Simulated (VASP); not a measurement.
Wanted: the native input for a VASP 6.6.1 run.

```
Task                   : single point
Functional             : PBE
Potentials or basis    : VASP PAW PBE potentials, release 64 (Fe_sv, Bi_d, O)
Cutoff                 : 700 eV
k mesh                 : 4 × 4 × 4
Occupations            : gaussian, width 0.05 eV
Spin                   : collinear spin, antiferromagnetic start
Starting moments       : [4.19, -4.19, 0.0, 0.0, 0.0, 0.0, 0.0, 0.0, 0.0, 0.0] μB
Hubbard terms          : Fe d U = 4.0 eV
Dipole correction      : no
Further INCAR settings : ALGO = Normal; EDIFF = 1e-06; NBANDS = 64
```

The structure of FeBiO3 lies in POSCAR:

```
FeBiO3
1.0
    2.8188698751      1.6274752813      4.7095957644
   -2.8188698751      1.6274752813      4.7095957644
    0.0000000000     -3.2549505622      4.7095957645
Fe Bi O
2 2 6
Direct
    0.2221513759      0.2221513759      0.2221513759
    0.7221514160      0.7221514160      0.7221514160
    0.0017422192      0.0017422192      0.0017422192
    0.5017423399      0.5017423399      0.5017423399
    0.3899795373      0.5345213982      0.9357050948
    0.9357050948      0.3899795373      0.5345213982
    0.5345213982      0.9357050948      0.3899795373
    0.4357047580      0.0345218686      0.8899799922
    0.0345218686      0.8899799922      0.4357047580
    0.8899799922      0.4357047580      0.0345218686
```

One way to write it, as run:

INCAR

```
  ALGO = Normal
  EDIFF = 1E-6
  ENCUT = 700
  GGA = PE
  GGA_COMPAT = False
  ISIF = 2
  ISMEAR = 0
  ISPIN = 2
  LASPH = True
  LCHARG = False
  LDAU = True
  LDAUJ = 0 0 0
  LDAUL = 2 -1 -1
  LDAUPRINT = 1
  LDAUTYPE = 2
  LDAUU = 4 0 0
  LMAXMIX = 4
  LORBIT = 11
  LREAL = False
  LWAVE = False
  MAGMOM = 4.19 -4.19 0 0 0 0 0 0 0 0
  NBANDS = 64
  NELM = 200
  PREC = Accurate
  SIGMA = 0.05
```

KPOINTS

```
k-points
0
Gamma
  4 4 4
```

Potentials or basis: VASP PAW PBE potentials, release 64 (Fe_sv, Bi_d, O).

Command:

```bash
$ cat potpaw_PBE.64/Fe_sv/POTCAR potpaw_PBE.64/Bi_d/POTCAR potpaw_PBE.64/O/POTCAR > POTCAR
$ mpirun -np 1 vasp_std > vasp.out
```

Results of the run:

The pressure is -0.8 GPa. The largest force is 0.053 eV/Å, the band gap on the k mesh is 2.26 eV (least direct gap 2.31 eV) and the net moment is 0.00 μB per cell. The site moments are Fe +4.04, -4.04; Bi -0.00, +0.00; O +0.05, -0.05 (each value once) μB and the valence electrons inside the program's atomic spheres are Fe 13.40; Bi 12.51; O 4.99.

Caveat: spin-orbit coupling is left out, which moves the levels of the heavy elements.

Run time: 11 min on 1 thread of Intel(R) Xeon(R) Platinum 8488C (Sapphire Rapids), on a shared host, peak memory 0.58 GiB.
